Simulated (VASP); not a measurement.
# B2N (Cmmm) in VASP: single point with PBE

Aim: the single point of B2N with PBE.

Program: VASP 6.6.1. These are calculated values, not measurements. Logs are shortened: lines on timing, memory, paths and dates and some standing lists are left out, and cuts for length are marked.

## Step 1: The cell of the first run

The structure is orthorhombic, space group Cmmm (No. 65). Conventional cell: a = 2.447 Å, b = 14.531 Å, c = 4.068 Å, α = 90.00°, β = 90.00°, γ = 90.00°. Within 1.9 Å of B (site symmetry m2m) lie 1 N at 1.43 Å and 2 B at 1.69 Å. Within 1.9 Å of B (site symmetry m2m) lie 2 N at 1.45 Å and 1 B at 1.71 Å. N (site symmetry m2m) has 3 B at 1.43 to 1.45 Å within 1.9 Å.

## Step 2: Single point, PBE

INCAR

```
PREC = Accurate ; ENCUT = 600
EDIFF = 1E-6 ; ISMEAR = 0
SIGMA = 0.2 ; LREAL = False
LASPH = True ; NELM = 120
ALGO = Normal ; ISIF = 2
LWAVE = False ; LCHARG = False
GGA = PE ; NBANDS = 20
GGA_COMPAT = False
```

KPOINTS

```
regular mesh
0
Gamma
  6 6 5
```

POSCAR

```
B2N
1.0
    1.2234643059     -7.2656827027      0.0000000000
    1.2234643059      7.2656827027      0.0000000000
    0.0000000000      0.0000000000      4.0678780324
B N
4 2
Direct
    0.7100086472      0.2899913528      0.0000000000
    0.0587411556      0.9412588444      0.0000000000
    0.2899913528      0.7100086472      0.0000000000
    0.9412588444      0.0587411556      0.0000000000
    0.6118805911      0.3881194089      0.0000000000
    0.3881194089      0.6118805911      0.0000000000
```

Potentials or basis: VASP PAW PBE potentials, release 64 (B, N).

Started as:

```sh
$ cat potpaw_PBE.64/B/POTCAR potpaw_PBE.64/N/POTCAR > POTCAR
$ mpirun -np 1 vasp_std > vasp.out
```

OUTCAR:

```text
PREC = Accurate
   ENCUT = 600
   EDIFF = 1E-6
   ISMEAR = 0
   LREAL = False
   LASPH = True
   NELM = 120
   ISIF = 2
   GGA = PE

 ion  position               nearest neighbor table
   1  0.710  0.290  0.000-   5 1.43   3 1.69   3 1.69
   2  0.059  0.941  0.000-   5 1.45   5 1.45   4 1.71
   3  0.290  0.710  0.000-   6 1.43   1 1.69   1 1.69
   4  0.941  0.059  0.000-   6 1.45   6 1.45   2 1.71
   5  0.612  0.388  0.000-   1 1.43   2 1.45   2 1.45
   6  0.388  0.612  0.000-   3 1.43   4 1.45   4 1.45

  LATTYP: Found a base centered orthorhombic cell.
 ALAT       =     2.4469286118
 B/A-ratio  =     5.9386143655
 C/A-ratio  =     1.6624424647

  Lattice vectors:

 A1 = (   1.2234643059,  -7.2656827027,   0.0000000000)
 A2 = (   1.2234643059,   7.2656827027,   0.0000000000)
 A3 = (   0.0000000000,   0.0000000000,   4.0678780324)

Analysis of symmetry for initial positions (statically):
=====================================================================
 Subroutine PRICEL returns:
 Original cell was already a primitive cell.

 Routine SETGRP: Setting up the symmetry group for a
 base centered orthorhombic supercell.

 Subroutine GETGRP returns: Found  8 space group operations
 (whereof  8 operations were pure point group operations)
 out of a pool of  8 trial point group operations.

The static configuration has the point symmetry D_2h.

Analysis of symmetry for dynamics (positions and initial velocities):
=====================================================================
 Subroutine PRICEL returns:
 Original cell was already a primitive cell.

 Routine SETGRP: Setting up the symmetry group for a
 base centered orthorhombic supercell.

 Subroutine GETGRP returns: Found  8 space group operations
 (whereof  8 operations were pure point group operations)
 out of a pool of  8 trial point group operations.

The dynamic configuration has the point symmetry D_2h.

 Subroutine INISYM returns: Found  8 space group operations
 (whereof  8 operations are pure point group operations),
 and found     1 'primitive' translations

----------------------------------------------------------------------------------------

                                     Primitive cell

  volume of cell :      72.3212

  direct lattice vectors                    reciprocal lattice vectors
     1.223464306 -7.265682703  0.000000000     0.408675592 -0.068816658  0.000000000
[... 96 lines left out ...]
   EDIFFG = 0.1E-04   stopping-criterion for IOM
   NSW    =      0    number of steps for IOM
   IBRION =     -1    ionic relax: 0-MD 1-quasi-New 2-CG
   NFREE  =      0    steps in history (QN), initial steepest desc. (CG)
   ISIF   =      2    stress and relaxation
   ISYM   =      2    0-nonsym 1-usesym 2-fastsym
   POTIM  = 0.5000    time-step for ionic-motion
   TEBEG  =    0.0;   TEEND  =   0.0 temperature during run
   PSTRESS=    0.0 pullay stress
   NELECT =      22.0000    total number of electrons
   NUPDOWN=      -1.0000    fix difference up-down
   EMIN   =  10.00;   EMAX   =-10.00  energy-range for DOS
   EFERMI =   0.00;   METHOD = LEGACY
   ISMEAR =     0;   SIGMA  =   0.20  broadening in eV -4-tet -1-fermi 0-gaus
   EFERMI_NEDOS =   21; number of points for ismear=-14 and -15
   IALGO  =     38    algorithm
   IMIX   =      4    mixing-type and parameters
     AMIX     =   0.40;   BMIX     =  1.00
     AMIX_MAG =   1.60;   BMIX_MAG =  1.00
  volume/ion in A,a.u.               =      12.05        81.34
  Fermi-wavevector in a.u.,A,eV,Ry     =   1.101017  2.080620 16.493491  1.212237
  Thomas-Fermi vector in A             =   2.237437
   LORBIT       =      0    0 simple, 1 ext, 2 COOP (PROOUT), +10 PAW based schemes
   GGA     = PE    functional components
   LHFCALC =     F    Hartree Fock is set to
   AEXX    =    0.0000 exact exchange contribution
   IVDW    =     0    specifies the selected vdW correction
   LEPSILON=     F    determine dielectric tensor
   LRPA    =     F    only Hartree local field effects (RPA)
 non-spin polarized calculation
 Gauss-broadening in eV      SIGMA  =   0.20
  energy-cutoff  :      600.00
  volume of cell :       72.32
 maximum number of plane-waves:      2435
   NGX = 29   NGY = 29   NGZ = 17

 number of electron      22.0000001 magnetization

 Free energy of the ion-electron system (eV)
  ---------------------------------------------------
  ext. energy  EPLUGINS =         0.00000000
  ---------------------------------------------------
  free energy    TOTEN  =       -46.33839046 eV

  energy without entropy =      -46.33133674  energy(sigma->0) =      -46.33486360

 E-fermi :   2.0690     XC(G=0):  -8.5937

 val. band max:        1.7552508521   @ k =  -0.3333   0.1667   0.0000
 cond. band min:       2.0723955173   @ k =   0.5000   0.3333   0.0000
 fundamental gap:      0.3171446652
 Fermi energy:         2.0690084752

 k-point     1 :       0.0000    0.0000    0.0000
  band No.  band energies     occupation
      1     -16.5794      2.00000
      2     -16.2229      2.00000
      3      -9.4753      2.00000
      4      -6.1370      2.00000
      5      -6.0324      2.00000
      6      -3.8669      2.00000
[... 541 lines left out ...]
     19      11.9081      0.00000
     20      12.0115      0.00000

 [... further k-points ...]

------------------------ aborting loop because EDIFF is reached ----------------------------------------

  FORCE on cell =-STRESS in cart. coord.  units (eV):
  Direction    XX          YY          ZZ          XY          YZ          ZX
  --------------------------------------------------------------------------------------
  -------------------------------------------------------------------------------------
  Total        0.1383150      0.0301786      0.1959015     -0.0000000      0.0000000      0.0000000
  in kB        3.0641796      0.6685656      4.3399288     -0.0000000      0.0000000      0.0000000
  external PRESSURE =       2.6908913 kB  Pullay stress =       0.0000000 kB

 VOLUME and BASIS-vectors are now :
 -----------------------------------------------------------------------------
  energy-cutoff  :      600.00
  volume of cell :       72.32
      direct lattice vectors                 reciprocal lattice vectors
     1.223464306 -7.265682703  0.000000000     0.408675592 -0.068816658  0.000000000
     1.223464306  7.265682703  0.000000000     0.408675592  0.068816658  0.000000000
     0.000000000  0.000000000  4.067878032     0.000000000  0.000000000  0.245828413

 POSITION                                       TOTAL-FORCE (eV/Angst)
 -----------------------------------------------------------------------------------
      1.22346     -3.05171      0.00000         0.000000      0.013683      0.000000
      1.22346      6.41209      0.00000         0.000000      0.013831      0.000000
      1.22346      3.05171      0.00000         0.000000     -0.013683      0.000000
      1.22346     -6.41209      0.00000         0.000000     -0.013831      0.000000
      1.22346     -1.62578      0.00000         0.000000     -0.013059      0.000000
      1.22346      1.62578      0.00000         0.000000      0.013059     -0.000000
 -----------------------------------------------------------------------------------
    total drift:                                0.000000     -0.000000     -0.000000

  FREE ENERGIE OF THE ION-ELECTRON SYSTEM (eV)
  ---------------------------------------------------
  free  energy   TOTEN  =       -46.3383904586 eV

  energy  without entropy=      -46.3313367391  energy(sigma->0) =      -46.33486360
```

OSZICAR:

```text
N       E                     dE             d eps       ncg     rms          rms(c)
DAV:   1     0.841659146351E+02    0.84166E+02   -0.11142E+04  1560   0.108E+03
DAV:   2    -0.433234779803E+02   -0.12749E+03   -0.12274E+03  1980   0.235E+02
DAV:   3    -0.507315667168E+02   -0.74081E+01   -0.73463E+01  2028   0.572E+01
DAV:   4    -0.508255346882E+02   -0.93968E-01   -0.93712E-01  2048   0.670E+00
DAV:   5    -0.508268276892E+02   -0.12930E-02   -0.12929E-02  2052   0.758E-01    0.120E+01
DAV:   6    -0.470435224192E+02    0.37833E+01   -0.84023E+00  1940   0.186E+01    0.575E+00
DAV:   7    -0.464871487106E+02    0.55637E+00   -0.93311E-01  1968   0.591E+00    0.328E+00
DAV:   8    -0.463353732607E+02    0.15178E+00   -0.49569E-01  1996   0.356E+00    0.477E-01
DAV:   9    -0.463355638253E+02   -0.19056E-03   -0.28449E-02  1852   0.114E+00    0.262E-01
DAV:  10    -0.463379247641E+02   -0.23609E-02   -0.26152E-03  1824   0.354E-01    0.595E-02
DAV:  11    -0.463382973901E+02   -0.37263E-03   -0.46355E-04  1912   0.141E-01    0.428E-02
DAV:  12    -0.463383868981E+02   -0.89508E-04   -0.17125E-04  1752   0.859E-02    0.752E-03
DAV:  13    -0.463383900172E+02   -0.31190E-05   -0.11008E-05  2080   0.266E-02    0.200E-03
DAV:  14    -0.463383904586E+02   -0.44144E-06   -0.85357E-07  1544   0.698E-03
   1 F= -.46338390E+02 E0= -.46334864E+02  d E =-.705372E-02
```

stdout:

```text
POSCAR found type information on POSCAR B N
 POSCAR found :  2 types and       6 ions
 scaLAPACK will be used
 LDA part: xc-table for (Slater+PW92), standard interpolation
 POSCAR, INCAR and KPOINTS ok, starting setup
 FFT: planning ... GRIDC
 FFT: planning ... GRID_SOFT
 FFT: planning ... GRID
 WAVECAR not read
 entering main loop
```

It took 77 s on 1 thread of Intel Xeon 8481C, shared host; peak memory 0.34 GiB.

What came out:

| Item | Value |
| --- | --- |
| Free energy | -46.3384 eV |
| Pressure | 0.3 GPa |
| Largest force | 0.014 eV/Å |
| Band gap on the k mesh | 0.05 eV (least direct gap 0.87 eV) |

Forces on the atoms (eV/Å):
```
B    0.000  0.014  0.000
B    0.000  0.014  0.000
B    0.000 -0.014  0.000
B    0.000 -0.014  0.000
N    0.000 -0.013  0.000
N    0.000  0.013  0.000
```

Caveat: the k points lie up to 0.43 Å⁻¹ apart; this functional lacks dispersion, which binds layers or chains, so the pressure and a relaxed spacing across them are unreliable.

The gap in the log of VASP goes by the Fermi energy; the results here count the filled bands.